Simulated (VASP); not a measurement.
# SrO in VASP: notebook, part 2 of 2

VASP 6.6.1.

## (3) Single point, BLYP+D3(BJ), non-collinear spin, typed start

This run uses another cell than the first one, of 15.89 Å³/atom.

INCAR reads:

```
SYSTEM = SrO
AGGAC = 1.0
AGGAX = 1.0
ALDAC = 0.0
ALDAX = 1.0
ALGO = Normal
EDIFF = 1E-7
ENCUT = 520
GGA = B5
ISIF = 2
ISMEAR = -1
IVDW = 12
LASPH = .True.
LCHARG = .False.
LNONCOLLINEAR = .True.
LORBIT = 11
LREAL = .False.
LWAVE = .False.
MAGMOM = 0.5 0 0 0 0 0
NBANDS = 28
NELM = 150
PREC = Accurate
SIGMA = 0.05
VDW_A1 = 0.4298
VDW_A2 = 4.2359
VDW_S6 = 1.0
VDW_S8 = 2.6996
```

KPOINTS reads:

```
k-points
0
Gamma
  9 9 9
  0 0 0
```

POSCAR reads:

```
SrO
1.0
    0.0000000000      2.5139118308      2.5139118308
    2.5139118308      0.0000000000      2.5139118308
    2.5139118308      2.5139118308      0.0000000000
Sr O
1 1
Direct
    0.5000000000      0.5000000000      0.5000000000
    0.0000000000      0.0000000000      0.0000000000
```

Potentials or basis: VASP PAW PBE potentials, release 64 (Sr_sv, O).

Launch:

```bash
cat potpaw_PBE.64/Sr_sv/POTCAR potpaw_PBE.64/O/POTCAR > POTCAR
mpirun -np 1 vasp_ncl > vasp.out
```

OUTCAR:

```text
SYSTEM = SrO
   EDIFF = 1E-7
   ENCUT = 520
   GGA = B5
   ISIF = 2
   ISMEAR = -1
   IVDW = 12
   LASPH = .True.
   LNONCOLLINEAR = .True.
   LORBIT = 11
   LREAL = .False.
   NELM = 150
   PREC = Accurate
 IVDW          = 12

 ion  position               nearest neighbor table
   1  0.500  0.500  0.500-   2 2.51   2 2.51   2 2.51   2 2.51   2 2.51   2 2.51
   2  0.000  0.000  0.000-   1 2.51   1 2.51   1 2.51   1 2.51   1 2.51   1 2.51

  LATTYP: Found a face centered cubic cell.
 ALAT       =     5.0278236616

  Lattice vectors:

 A1 = (   0.0000000000,   2.5139118308,   2.5139118308)
 A2 = (   2.5139118308,   0.0000000000,   2.5139118308)
 A3 = (   2.5139118308,   2.5139118308,   0.0000000000)

Analysis of symmetry for initial positions (statically):
[... 971 lines left out ...]
 -----------------------------------------------------------------------------------
    total drift:                                0.000000      0.000000      0.000000

  FREE ENERGIE OF THE ION-ELECTRON SYSTEM (eV)
  ---------------------------------------------------
  free  energy   TOTEN  =       -12.5719116734 eV

  energy  without entropy=      -12.5719116733  energy(sigma->0) =      -12.57191167

 total charge

# of ion       s       p       d       tot
------------------------------------------
    1        2.021   5.852   0.290   8.164
    2        1.546   3.470   0.000   5.017
--------------------------------------------------
tot          3.567   9.323   0.290  13.180

 magnetization (x)

# of ion       s       p       d       tot
------------------------------------------
    1        0.000   0.000   0.000   0.000
    2       -0.000   0.000   0.000   0.000
--------------------------------------------------
tot         -0.000   0.000   0.000   0.000

 magnetization (y)

# of ion       s       p       d       tot
------------------------------------------
    1        0.000   0.000   0.000   0.000
    2        0.000   0.000   0.000   0.000
--------------------------------------------------
tot          0.000   0.000   0.000   0.000

 magnetization (z)

# of ion       s       p       d       tot
------------------------------------------
    1        0.000   0.000   0.000   0.000
    2        0.000   0.000   0.000   0.000
--------------------------------------------------
tot          0.000   0.000   0.000   0.000
```

It took 2 min on 1 thread of Intel Xeon 6975P-C (Granite Rapids), shared host; peak memory 0.34 GiB.

What came out:

```
Free energy                                           : -12.5719 eV
Pressure                                              : 8.1 GPa
Band gap on the k mesh                                : 3.41 eV (least direct gap 3.45 eV)
Net moment                                            : 0.00 μB per cell
Valence electrons inside the program's atomic spheres : Sr 8.16; O 5.02
Dispersion energy per atom                            : -0.629 eV
```

Moments on the atoms (μB; x, y, z):
```
Sr  0.00 0.00 0.00
O   0.00 0.00 0.00
```

Caveat: three body term missing; the cell stands under pressure; the PAW data sets were made with another functional, which shifts forces and pressure a little; an odd mesh through Γ misses points on the zone boundary, where band edges can lie.

## (4) Single point, BLYP+D3(BJ), non-collinear spin, typed start

This run uses another cell than the first one, of 16.23 Å³/atom.

INCAR reads:

```
PREC = Accurate
ENCUT = 520
EDIFF = 1E-7
ISMEAR = -1
SIGMA = 0.05
LREAL = F
LASPH = T
NELM = 150
ALGO = Normal
ISIF = 2
LWAVE = F
LCHARG = T
LNONCOLLINEAR = T
MAGMOM = 0.5 0 0 0 0 0
LORBIT = 11
GGA = B5
ALDAX = 1.0
AGGAX = 1.0
AGGAC = 1.0
ALDAC = 0.0
IVDW = 12
VDW_S6 = 1.0
VDW_S8 = 2.6996
VDW_A1 = 0.4298
VDW_A2 = 4.2359
LVHAR = T
NBANDS = 28
```

KPOINTS reads:

```
Automatic mesh
0
Gamma
  9 9 9
```

POSCAR reads:

```
SrO
1.0
    0.0000000000      2.5316160185      2.5316160185
    2.5316160185      0.0000000000      2.5316160185
    2.5316160185      2.5316160185      0.0000000000
Sr O
1 1
Direct
    0.5000000000      0.5000000000      0.5000000000
    0.0000000000      0.0000000000      0.0000000000
```

Launch:

```bash
cat potpaw_PBE.64/Sr_sv/POTCAR potpaw_PBE.64/O/POTCAR > POTCAR
mpirun -np 1 vasp_ncl > vasp.out
```

Wall time 3.4 min (1 thread of Intel Xeon 6975P-C (Granite Rapids), shared host); peak memory 0.34 GiB.

The run converged. Its results:

```
Free energy                                           : -12.6009 eV
Pressure                                              : 5.5 GPa
Band gap on the k mesh                                : 3.42 eV (least direct gap 3.48 eV)
Net moment                                            : 0.00 μB per cell
Valence electrons inside the program's atomic spheres : Sr 8.14; O 5.01
Dispersion energy per atom                            : -0.615 eV
```

Levels at points of the mesh, in eV from the valence-band top:
```
           k point  band 13  band 14  band 15  band 16  band 17  band 18  band 19  band 20
(0.00, 0.00, 0.00)     0.00     0.00     0.00     0.00     4.57     4.57     6.32     6.32
```

Moments on the atoms (μB; x, y, z):
```
Sr  0.00 0.00 0.00
O   0.00 0.00 0.00
```

Caveat: three body term missing; the cell stands under pressure; the PAW data sets were made with another functional, which shifts forces and pressure a little; an odd mesh through Γ misses points on the zone boundary, where band edges can lie.

## (5) Single point, BLYP+D3(BJ), non-collinear spin, typed start

This run uses another cell than the first one, of 16.56 Å³/atom.

INCAR reads:

```
SYSTEM = SrO
PREC = Accurate
ENCUT = 520
EDIFF = 1E-7
ISMEAR = -1
SIGMA = 0.05
LREAL = .FALSE.
LASPH = .TRUE.
NELM = 150
ALGO = Normal
ISIF = 2
LWAVE = .FALSE.
LCHARG = .FALSE.
LNONCOLLINEAR = .TRUE.
MAGMOM = 0.5 0 0 0 0 0
LORBIT = 11
GGA = B5
ALDAX = 1.0
AGGAX = 1.0
AGGAC = 1.0
ALDAC = 0.0
IVDW = 12
VDW_S6 = 1.0
VDW_S8 = 2.6996
VDW_A1 = 0.4298
VDW_A2 = 4.2359
NBANDS = 28
```

KPOINTS reads:

```
regular mesh
0
G
  9 9 9
  0 0 0
```

POSCAR reads:

```
SrO
1.0
    0.0000000000      2.5490759911      2.5490759911
    2.5490759911      0.0000000000      2.5490759911
    2.5490759911      2.5490759911      0.0000000000
Sr O
1 1
Direct
    0.5000000000      0.5000000000      0.5000000000
    0.0000000000      0.0000000000      0.0000000000
```

Launch:

```bash
cat potpaw_PBE.64/Sr_sv/POTCAR potpaw_PBE.64/O/POTCAR > POTCAR
mpirun -np 1 vasp_ncl > vasp.out
```

Run time: 3.5 min. Hardware: 1 thread of Intel Xeon 6975P-C (Granite Rapids), shared host; peak memory 0.34 GiB.

The run converged. Its results:

```yaml
Free_energy: -12.6196 eV
Pressure: 3.2 GPa
Band_gap_on_the_k_mesh: 3.44 eV (least direct gap 3.51 eV)
Net_moment: 0.00 μB per cell
Valence_electrons_inside_the_program's_atomic_spheres: Sr 8.13; O 5.00
Dispersion_energy_per_atom: -0.602 eV
```

Levels at points of the mesh, in eV from the valence-band top:
```
           k point  band 13  band 14  band 15  band 16  band 17  band 18  band 19  band 20
(0.00, 0.00, 0.00)     0.00     0.00     0.00     0.00     4.42     4.42     6.27     6.27
```

Moments on the atoms (μB; x, y, z):
```
Sr  0.00 0.00 0.00
O   0.00 0.00 0.00
```

Caveat: three body term missing; the cell stands under pressure; the PAW data sets were made with another functional, which shifts forces and pressure a little; an odd mesh through Γ misses points on the zone boundary, where band edges can lie.

## (6) Single point, BLYP+D3(BJ), non-collinear spin, typed start

INCAR reads:

```
  PREC = Accurate
  ENCUT = 520
  EDIFF = 1E-6
  ISMEAR = -1
  SIGMA = 0.05
  LREAL = False
  LASPH = True
  NELM = 150
  ALGO = Normal
  ISIF = 2
  LWAVE = False
  LCHARG = False
  LNONCOLLINEAR = True
  MAGMOM = 0.5 0 0 0 0 0
  LORBIT = 11
  GGA = B5
  ALDAX = 1.0
  AGGAX = 1.0
  AGGAC = 1.0
  ALDAC = 0.0
  IVDW = 12
  VDW_S6 = 1.0
  VDW_S8 = 2.6996
  VDW_A1 = 0.4298
  VDW_A2 = 4.2359
  NBANDS = 28
```

KPOINTS reads:

```
Automatic mesh
0
Gamma
  9 9 9
```

POSCAR reads:

```
SrO
1.0
    0.0000000000      2.5663000000      2.5663000000
    2.5663000000      0.0000000000      2.5663000000
    2.5663000000      2.5663000000      0.0000000000
Sr O
1 1
Direct
    0.5000000000      0.5000000000      0.5000000000
    0.0000000000      0.0000000000      0.0000000000
```

Potentials or basis: VASP PAW PBE potentials, release 64 (Sr_sv, O).

Launch:

```bash
cat potpaw_PBE.64/Sr_sv/POTCAR potpaw_PBE.64/O/POTCAR > POTCAR
mpirun -np 1 vasp_ncl > vasp.out
```

Run time: 3.1 min. Hardware: 1 thread of Intel Xeon 6975P-C (Granite Rapids), shared host; peak memory 0.35 GiB.

The run converged. Its results:

* Free energy: -12.6290 eV
* Pressure: 1.1 GPa
* Band gap on the k mesh: 3.45 eV (least direct gap 3.54 eV)
* Net moment: 0.00 μB per cell
* Valence electrons inside the program's atomic spheres: Sr 8.11; O 4.99
* Dispersion energy per atom: -0.590 eV

Levels at points of the mesh, in eV from the valence-band top:
```csv
k point,band 12,band 13,band 14,band 15,band 16,band 17,band 18,band 19,band 20,band 21
"(0.00, 0.00, 0.00)",0.00,0.00,0.00,0.00,0.00,4.27,4.27,6.23,6.23,6.23
```

Moments on the atoms (μB; x, y, z):
```
Sr  0.00 0.00 0.00
O   0.00 0.00 0.00
```

Caveat: three body term missing; the PAW data sets were made with another functional, which shifts forces and pressure a little; an odd mesh through Γ misses points on the zone boundary, where band edges can lie.

## (7) Summary

| level | spin | cell | k mesh | smearing | gap on the mesh (eV) | pressure (GPa) | moment (μB) |
| --- | --- | --- | --- | --- | --- | --- | --- |
| PBE exchange alone | off | a = 3.629 Å, angles 60.0°, 2 atoms | 7 × 7 × 7 | fermi-dirac 0.025 eV | 3.50 | 14.8 | - |
| BLYP+D3(BJ) | non-collinear, typed start | a = 3.555 Å, angles 60.0°, 2 atoms | 9 × 9 × 9 | fermi-dirac 0.05 eV | 3.41 | 8.1 | 0.00 |
| BLYP+D3(BJ) | non-collinear, typed start | a = 3.580 Å, angles 60.0°, 2 atoms | 9 × 9 × 9 | fermi-dirac 0.05 eV | 3.42 | 5.5 | 0.00 |
| BLYP+D3(BJ) | non-collinear, typed start | a = 3.605 Å, angles 60.0°, 2 atoms | 9 × 9 × 9 | fermi-dirac 0.05 eV | 3.44 | 3.2 | 0.00 |
| BLYP+D3(BJ) | non-collinear, typed start | a = 3.629 Å, angles 60.0°, 2 atoms | 9 × 9 × 9 | fermi-dirac 0.05 eV | 3.45 | 1.1 | 0.00 |

Alike in all rows: task single point; potentials or basis VASP PAW PBE potentials, release 64 (Sr_sv, O); cutoff (eV) 520.

Caveats: the cell stands under pressure (at least some runs); three body term missing (at least some runs); the PAW data sets were made with another functional, which shifts forces and pressure a little (at least some runs); an odd mesh through Γ misses points on the zone boundary, where band edges can lie (at least some runs).

Absolute energies hang on the potentials; compare differences alone.
